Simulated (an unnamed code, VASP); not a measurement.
# NiO in VASP and in the unnamed code

POSCAR

```
NiO
1.0
    0.0000000000      2.0621708800      2.0621708800
    2.0621708800      0.0000000000      2.0621708800
    2.0621708800      2.0621708800      0.0000000000
Ni O
1 1
Direct
    0.0000000000      0.0000000000      0.0000000000
    0.7500000000      0.7500000000      0.7500000000
```

Contents of INCAR.step1:

```
SYSTEM = NiO
PREC     = Accurate       ! precision mode
ENCUT    = 520            ! plane-wave cutoff, eV
EDIFF    = 1E-5           ! SCF threshold, eV
ISMEAR   = -1             ! smearing method
SIGMA    = 0.05           ! smearing width, eV
LREAL    = .FALSE.        ! projectors in reciprocal space
LASPH    = .TRUE.         ! aspherical terms in the spheres
NELM     = 150            ! most SCF steps
ALGO     = Normal         ! electronic algorithm
ISIF     = 2              ! what is computed and relaxed
LWAVE    = .TRUE.         ! write WAVECAR
LCHARG   = .FALSE.        ! write CHGCAR
ISPIN    = 2              ! spin polarisation
MAGMOM   = 1 0            ! initial moments
LORBIT   = 11             ! projections on sites
LMAXMIX  = 4              ! l up to which the mixer works
NBANDS   = 19             ! bands
GGA      = PE             ! functional
KPAR     = 2
```

File INCAR.step2:

```
SYSTEM = NiO
PREC     = Accurate       ! precision mode
ENCUT    = 520            ! plane-wave cutoff, eV
EDIFF    = 1E-6           ! SCF threshold, eV
ISMEAR   = -1             ! smearing method
SIGMA    = 0.05           ! smearing width, eV
LREAL    = .FALSE.        ! projectors in reciprocal space
LASPH    = .TRUE.         ! aspherical terms in the spheres
NELM     = 150            ! most SCF steps
ALGO     = Normal         ! electronic algorithm
ISIF     = 2              ! what is computed and relaxed
LWAVE    = .FALSE.        ! write WAVECAR
LCHARG   = .FALSE.        ! write CHGCAR
ISPIN    = 2              ! spin polarisation
MAGMOM   = 1 0            ! initial moments
LORBIT   = 11             ! projections on sites
LMAXMIX  = 4              ! l up to which the mixer works
METAGGA  = R2SCAN         ! meta-GGA
LHFCALC  = .TRUE.         ! exact exchange
AEXX     = 0.5            ! exact-exchange fraction
LMIXTAU  = .TRUE.       
PRECFOCK = Normal       
NBANDS   = 19             ! bands
ISTART   = 1            
KPAR     = 2
```

The input KPOINTS:

```
regular mesh
0
G
  6 6 6
  0 0 0
```

Contents of input:

```
crystal:
  lattice:
    - [0.0, 2.06217088, 2.06217088]
    - [2.06217088, 0.0, 2.06217088]
    - [2.06217088, 2.06217088, 0.0]
  atoms:
    - { symbol: Ni, position: [0.0, 0.0, 0.0], spin: 1.0 }
    - { symbol: O, position: [0.75, 0.75, 0.75] }
hamiltonian:
  xc: r2scan50
  pseudopotentials: { kind: paw }
magnetization:
  spin_polarized: true
kpoints:
  mp_grid: { grid: [6, 6, 6] }
scf:
  occupations: { method: fermi_dirac, width: 0.05 }
output:
  forces: true
  stress: true
  eigenvalues: true
```

Alike in both runs: task single point; functional r2SCAN50; k mesh 6 × 6 × 6; occupations fermi-dirac, width 0.05 eV; collinear spin.

```csv
,VASP,unnamed code
version,VASP 6.6.1,unnamed code
potentials or method,"VASP PAW PBE potentials, release 64 (Ni, O)",unnamed-code PAW
plane-wave cutoff (eV),520,500
valence electrons in the cell,16,24
```

The unnamed code gave:

| Property | Result |
| --- | --- |
| gap on the k mesh at the Fermi level (eV) | none |
| net moment per atom (μB) | 1.00 |
| size of the moment on the site where the two differ most (μB) | 0.30 |

What did VASP give for the same quantities?

gap on the k mesh at the Fermi level (eV): none; net moment per atom (μB): 1.00; size of the moment on the site where the two differ most (μB): 0.28.

VASP's potentials were made for PBE, not for r2SCAN50. Site moments also hang on the region over which each program counts them. A gap of «none» marks a metal or a gap that the smearing closes. VASP's potentials hold 16 valence electrons a cell and the unnamed code's 24, so a difference there can come from the potentials and not from the codes.

The k mesh is coarse, so the values compare programs but aren't converged. Noted on the unnamed code's run: the magnetic or orbital state may not be the lowest; Pulay correction over one GPa.

How long it took:

|  | VASP | unnamed code |
| --- | --- | --- |
| wall time | not given | 43 s |
| run on | 2 cores (one MPI rank each) | 2 threads |
| processor | AMD EPYC 9R45 (Zen 5) | AMD EPYC 7R13 (Zen 3) |
| GPUs | none | 1 NVIDIA H100 GPU |
| launch command | `mpirun -np 2 vasp_std > vasp.out` | not recorded |

Each time is that of a single run on a shared host, so it is rough. A time includes anything else that the run computed. The unnamed code was a development build.
